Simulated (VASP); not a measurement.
# ZnH12Cl2O6 in VASP: a series of runs

Runs on ZnH12Cl2O6. Level: PBE+D3(BJ). Tasks: single point.

Everything below comes from runs of VASP 6.6.1. Logs are shortened: lines on timing, memory, paths and dates and some standing lists are left out, and cuts for length are marked.

## 1. The cell of the first run

The cell holds a disordered packing, 21 atoms: a = 6.266 Å, b = 6.266 Å, c = 6.266 Å, α = 90.00°, β = 90.00°, γ = 90.00°.

## 2. Single point, PBE+D3(BJ)

Contents of INCAR:

```
PREC = Accurate
ENCUT = 520
EDIFF = 1E-6
ISMEAR = -1
SIGMA = 0.05
LREAL = F
LASPH = T
NELM = 120
ALGO = Normal
ISIF = 2
LWAVE = F
LCHARG = T
GGA = PE
IVDW = 12
LELF = T
LVHAR = T
NBANDS = 53
GGA_COMPAT = F
```

Contents of KPOINTS:

```
regular mesh
0
Gamma
  1 1 1
```

Contents of POSCAR:

```
ZnH12Cl2O6
1.0
    6.2658270000      0.0000000000      0.0000000000
    0.0000000000      6.2658270000      0.0000000000
    0.0000000000      0.0000000000      6.2658270000
O H Zn Cl
6 12 1 2
Direct
    0.1876847222      0.5165958141      0.2749996130
    0.8198119737      0.7392799067      0.3065517130
    0.1015508408      0.5362101443      0.6376492680
    0.5745291084      0.3620112716      0.1530205031
    0.2275677257      0.1115415411      0.6225834196
    0.8161412691      1.0336544561      0.9166706965
    0.1732732168      0.6775641906      0.2742016337
    0.3521961267      0.4781810925      0.2478683181
    0.7681827155      0.6080282778      0.2441816539
    0.6970827634      0.8294515632      0.2880864729
    0.1575849445      0.3855835790      0.6097040343
   -0.0551244074      0.4971570393      0.6110446394
    0.5607081076      0.3551486500     -0.0056018144
    0.6649720779      0.2364412551      0.1927119916
    0.3751619698      0.1314750631      0.5968565682
    0.1738477618      0.0095757511      0.4981465336
    0.7616712048      1.1441267051      0.8165402588
    0.7602029229      0.8945985901      0.8681216382
    0.1723316012     -0.0005745451      0.0570874363
    0.6741488394      0.4235673918      0.6616684438
    0.1435883883      0.5170746016      0.9505369363
```

Potentials or basis: VASP PAW PBE potentials, release 64 (O, H, Zn, Cl).

Launch:

```
$ cat potpaw_PBE.64/O/POTCAR potpaw_PBE.64/H/POTCAR potpaw_PBE.64/Zn/POTCAR potpaw_PBE.64/Cl/POTCAR > POTCAR
$ mpirun -np 1 vasp_gam > vasp.out
```

OUTCAR:

```text
PREC = Accurate
   ENCUT = 520
   EDIFF = 1E-6
   ISMEAR = -1
   LREAL = F
   LASPH = T
   NELM = 120
   ISIF = 2
   GGA = PE
   IVDW = 12
 IVDW          = 12

 ion  position               nearest neighbor table
   1  0.188  0.517  0.275-   7 1.01   8 1.07  21 2.05
   2  0.820  0.739  0.307-  10 0.96   9 0.97
   3  0.102  0.536  0.638-  11 1.02  12 1.03  21 1.98
   4  0.575  0.362  0.153-  13 1.00  14 1.00
   5  0.228  0.112  0.623-  15 0.95  16 1.06
   6  0.816  0.034  0.917-  18 0.99  17 0.99  19 2.41
   7  0.173  0.678  0.274-   1 1.01
   8  0.352  0.478  0.248-   1 1.07
   9  0.768  0.608  0.244-   2 0.97
  10  0.697  0.829  0.288-   2 0.96
  11  0.158  0.386  0.610-   3 1.02
  12  0.945  0.497  0.611-   3 1.03
  13  0.561  0.355  0.994-   4 1.00
  14  0.665  0.236  0.193-   4 1.00
  15  0.375  0.131  0.597-   5 0.95
  16  0.174  0.010  0.498-   5 1.06
  17  0.762  0.144  0.817-   6 0.99
  18  0.760  0.895  0.868-   6 0.99
  19  0.172  0.999  0.057-   6 2.41
  20  0.674  0.424  0.662-
  21  0.144  0.517  0.951-   3 1.98   1 2.05

  LATTYP: Found a simple cubic cell.
 ALAT       =     6.2658270000

  Lattice vectors:

 A1 = (   6.2658270000,   0.0000000000,   0.0000000000)
 A2 = (   0.0000000000,   6.2658270000,   0.0000000000)
 A3 = (   0.0000000000,   0.0000000000,   6.2658270000)

Analysis of symmetry for initial positions (statically):
=====================================================================
 Subroutine PRICEL returns:
 Original cell was already a primitive cell.

 Routine SETGRP: Setting up the symmetry group for a
 simple cubic supercell.

 Subroutine GETGRP returns: Found  1 space group operations
 (whereof  1 operations were pure point group operations)
 out of a pool of 48 trial point group operations.

The static configuration has the point symmetry C_1 .

Analysis of symmetry for dynamics (positions and initial velocities):
=====================================================================
 Subroutine PRICEL returns:
 Original cell was already a primitive cell.

 Routine SETGRP: Setting up the symmetry group for a
 simple cubic supercell.

 Subroutine GETGRP returns: Found  1 space group operations
 (whereof  1 operations were pure point group operations)
 out of a pool of 48 trial point group operations.

The dynamic configuration has the point symmetry C_1 .

 Subroutine INISYM returns: Found  1 space group operations
 (whereof  1 operations are pure point group operations),
 and found     1 'primitive' translations

----------------------------------------------------------------------------------------

                                     Primitive cell

  volume of cell :     246.0001

  direct lattice vectors                    reciprocal lattice vectors
     6.265827000  0.000000000  0.000000000     0.159595852  0.000000000  0.000000000
     0.000000000  6.265827000  0.000000000     0.000000000  0.159595852  0.000000000
     0.000000000  0.000000000  6.265827000     0.000000000  0.000000000  0.159595852

  length of vectors
     6.265827000  6.265827000  6.265827000     0.159595852  0.159595852  0.159595852

  position of ions in fractional coordinates (direct lattice)
     0.187684722  0.516595814  0.274999613
     0.819811974  0.739279907  0.306551713
     0.101550841  0.536210144  0.637649268
     0.574529108  0.362011272  0.153020503
     0.227567726  0.111541541  0.622583420
     0.816141269  0.033654456  0.916670696
[... 13 lines left out ...]
     0.674148839  0.423567392  0.661668444
     0.143588388  0.517074602  0.950536936

  ion indices of the primitive-cell ions
   primitive index   ion index
                 1           1
                 2           2
                 3           3
                 4           4
                 5           5
                 6           6
[... 13 lines left out ...]
                20          20
                21          21

----------------------------------------------------------------------------------------

 KPOINTS: regular mesh

Automatic generation of k-mesh.
[... 45 lines left out ...]
   TEBEG  =    0.0;   TEEND  =   0.0 temperature during run
   PSTRESS=    0.0 pullay stress
   NELECT =      74.0000    total number of electrons
   NUPDOWN=      -1.0000    fix difference up-down
   EMIN   =  10.00;   EMAX   =-10.00  energy-range for DOS
   EFERMI =   0.00;   METHOD = LEGACY
   ISMEAR =    -1;   SIGMA  =   0.05  broadening in eV -4-tet -1-fermi 0-gaus
   EFERMI_NEDOS =   21; number of points for ismear=-14 and -15
   IALGO  =     38    algorithm
   IMIX   =      4    mixing-type and parameters
     AMIX     =   0.40;   BMIX     =  1.00
     AMIX_MAG =   1.60;   BMIX_MAG =  1.00
  volume/ion in A,a.u.               =      11.71        79.05
  Fermi-wavevector in a.u.,A,eV,Ry     =   1.096917  2.072872 16.370889  1.203226
  Thomas-Fermi vector in A             =   2.233267
   LORBIT       =      0    0 simple, 1 ext, 2 COOP (PROOUT), +10 PAW based schemes
   GGA     = PE    functional components
   LHFCALC =     F    Hartree Fock is set to
   AEXX    =    0.0000 exact exchange contribution
   IVDW    =    12    specifies the selected vdW correction
   LEPSILON=     F    determine dielectric tensor
   LRPA    =     F    only Hartree local field effects (RPA)
 non-spin polarized calculation
  energy-cutoff  :      520.00
  volume of cell :      246.00
 maximum number of plane-waves:      3310
 NGX is ok and might be reduce to    48

 number of electron      74.0000014 magnetization

 Free energy of the ion-electron system (eV)
  ---------------------------------------------------
  ext. energy  EPLUGINS =         0.00000000
  ---------------------------------------------------
  free energy    TOTEN  =       -90.76800714 eV

  energy without entropy =      -90.76800714  energy(sigma->0) =      -90.76800714

 E-fermi :  -0.1443     XC(G=0):  -7.5916

 val. band max:       -1.2553528150   @ k =   0.0000   0.0000   0.0000
 cond. band min:       0.9743977340   @ k =   0.0000   0.0000   0.0000
 fundamental gap:      2.2297505489
 Fermi energy:        -0.1443350096

 k-point     1 :       0.0000    0.0000    0.0000
  band No.  band energies     occupation
      1     -22.8445      2.00000
      2     -22.2036      2.00000
      3     -21.4036      2.00000
      4     -21.2841      2.00000
      5     -21.0087      2.00000
      6     -20.9287      2.00000
[... 41 lines left out ...]
     48       7.3653      0.00000
     49       7.4249      0.00000
 [bands above 49 left out]

------------------------ aborting loop because EDIFF is reached ----------------------------------------

 Edisp (eV)   -1.33797

 E8    (eV) :    -0.3648

  FORCE on cell =-STRESS in cart. coord.  units (eV):
  Direction    XX          YY          ZZ          XY          YZ          ZX
  --------------------------------------------------------------------------------------
  -------------------------------------------------------------------------------------
  Total       1.39793    -3.78439    -2.67266     0.49480    -1.19031    -0.50430
  in kB       9.10461   -24.64739   -17.40681     3.22259    -7.75239    -3.28446
  external pressure =      -10.98 kB  Pullay stress =        0.00 kB

 VOLUME and BASIS-vectors are now :
 -----------------------------------------------------------------------------
  energy-cutoff  :      520.00
  volume of cell :      246.00
      direct lattice vectors                 reciprocal lattice vectors
     6.265827000  0.000000000  0.000000000     0.159595852  0.000000000  0.000000000
     0.000000000  6.265827000  0.000000000     0.000000000  0.159595852  0.000000000
     0.000000000  0.000000000  6.265827000     0.000000000  0.000000000  0.159595852

 POSITION                                       TOTAL-FORCE (eV/Angst)
 -----------------------------------------------------------------------------------
      1.17600      3.23690      1.72310         1.151732     -0.410235     -0.717640
      5.13680      4.63220      1.92080         0.523722      0.519686      0.118385
      0.63630      3.35980      3.99540         1.750816     -0.793121     -0.200383
      3.59990      2.26830      0.95880         0.181010     -0.543131     -0.292893
      1.42590      0.69890      3.90100        -2.480651     -1.587538     -1.244988
      5.11380      0.21087      5.74370        -0.233584     -0.705904      0.282996
[... 13 lines left out ...]
      4.22410      2.65400      4.14590        -0.646484     -0.512169      0.113401
      0.89970      3.23990      5.95590        -0.466464      0.190097     -0.249641
 -----------------------------------------------------------------------------------
    total drift:                               -0.000302      0.000231      0.000286

  FREE ENERGIE OF THE ION-ELECTRON SYSTEM (eV)
  ---------------------------------------------------
  free  energy   TOTEN  =       -92.1059722545 eV

  energy  without entropy=      -92.1059722535  energy(sigma->0) =      -92.10597225
```

Wall time 36 s (1 thread of Intel Xeon 8259CL, shared host); peak memory 0.32 GiB.

Results:

```yaml
Free_energy: -92.1060 eV
Pressure: -1.1 GPa
Largest_force: 3.197 eV/Å
Dispersion_energy_per_atom: -0.064 eV
```

Forces in eV/Å, atoms in the order of the input:
```
O    1.152 -0.410 -0.718
O    0.524  0.520  0.118
O    1.751 -0.793 -0.200
O    0.181 -0.543 -0.293
O   -2.481 -1.588 -1.245
O   -0.234 -0.706  0.283
H    0.016 -0.084  0.276
H   -1.027 -0.077  0.630
H   -0.199 -0.954 -0.242
H   -0.436  0.671 -0.006
H    0.363  0.268 -0.029
H   -0.928  0.482  0.350
H    0.238  0.073  0.698
H   -0.801  0.884 -0.361
H    1.832  0.183 -0.339
H    0.851  1.608  1.519
H    0.183  0.140 -0.236
H    0.140  0.377  0.119
Zn  -0.013  0.270 -0.187
Cl  -0.646 -0.512  0.113
Cl  -0.466  0.190 -0.250
```

Levels at points of the mesh, in eV from the Fermi level:
| k point | band 33 | band 34 | band 35 | band 36 | band 37 | band 38 | band 39 | band 40 | band 41 | band 42 |
| --- | --- | --- | --- | --- | --- | --- | --- | --- | --- | --- |
| (0.00, 0.00, 0.00) | -2.95 | -2.26 | -2.20 | -1.88 | -1.11 | 1.12 | 3.14 | 3.76 | 4.53 | 4.91 |

Caveat: the k points lie up to 1.00 Å⁻¹ apart, too coarse for converged energies, forces and pressures.

[end of part 1 of 2]
